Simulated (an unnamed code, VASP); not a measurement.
**One calculation of LiBr, two programs**

```
Br Li
1.0
     0.00000    2.78685    2.78685
     2.78685    0.00000    2.78685
     2.78685    2.78685    0.00000
Br Li
1 1
Cartesian
  2.7868 2.7868 2.7868
  0.0000 0.0000 0.0000
```

Alike in both runs: task single point; functional r2SCAN; k mesh 8 × 8 × 8; occupations fermi-dirac, width 0.05 eV; no spin polarisation.

|  | VASP | unnamed code |
| --- | --- | --- |
| version | VASP 6.6.1 | unnamed code |
| potentials or method | VASP PAW PBE potentials, release 64 (Br, Li_sv) | unnamed-code PAW |
| plane-wave cutoff (eV) | 830 | 500 |
| valence electrons in the cell | 10 | 10 |

The unnamed code gave:

* gap on the k mesh at the Fermi level (eV): 5.64
* least direct gap on the mesh (eV): 5.64
* pressure (GPa): -1.3

Task: Which values does VASP return?

Result: gap on the k mesh at the Fermi level (eV): 5.70; least direct gap on the mesh (eV): 5.70; pressure (GPa): -1.5.

VASP's potentials were made for PBE, not for r2SCAN.

Run times:

|  | VASP | unnamed code |
| --- | --- | --- |
| wall time | not given | 1.1 s |
| run on | 1 core | 2 threads |
| processor | Intel Xeon 8259CL | Arm Neoverse V2 |
| launch command | `mpirun -np 1 vasp_std > vasp.out` | `dft run input.yaml --threads 2 --pin off --max-ram 5632MiB --backend cpu --events-out ev --progress --plain --runs-dir out` |

Each run was timed once on a shared host, so it is rough. A run may also have computed things that aren't shown. The unnamed code was a development build.
